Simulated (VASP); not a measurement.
Runs of VASP 6.6.1 on SnSe. The structure is that of space group P4/nmm (No. 129), or close to it. The cells are those of the table. 

| cell | gap on the mesh (eV) | pressure (GPa) | largest force (eV/Å) |
| --- | --- | --- | --- |
| a = 4.406, b = 4.406, c = 10.396 Å, 4 atoms | 1.06 | (b) | 0.87 |
| a = 4.524, b = 4.524, c = 9.862 Å, 4 atoms | 1.30 | (a) | 2.30 |
| a = 4.151, b = 4.151, c = 11.712 Å, 4 atoms | 0.85 | - | 0.65 |
| a = 4.033, b = 4.033, c = 12.411 Å, 4 atoms | 0.53 | - | 0.61 |

Alike in all rows: task single point; level LDA; potentials or basis VASP PAW LDA potentials, release 64 (Sn_d, Se); no spin polarisation; k mesh 8 × 8 × 4; cutoff (eV) 520; smearing gaussian 0.05 eV.

Problem. Estimate the missing entries.

Solution. (a) 0.3; (b) -0.9.

Caveats: spin-orbit coupling is left out, which moves the levels of the heavy elements; there is no dipole correction, which matters where the two faces differ (at least some runs); the stress differs along the axes, from -3 to 3 GPa (at least some runs); the stress differs along the axes, from -4 to 8 GPa (at least some runs); forces of over 1 eV/Å act on the atoms, so gaps and moduli don't describe the material at rest (at least some runs); semilocal functionals underestimate gaps, and a narrow one can read as zero (at least some runs).

A k mesh can miss the band edges, and the runs leave out spin-orbit coupling on Se, Sn.

Timing: 4 timed runs behind this (LDA single point; inputs of 4 atoms) needed 7.2 to 9.1 min of wall time each, on one MPI rank of Intel Xeon 8259CL. Launch command: `mpirun -np 1 vasp_std > vasp.out`. The hosts were shared, so the times are rough.
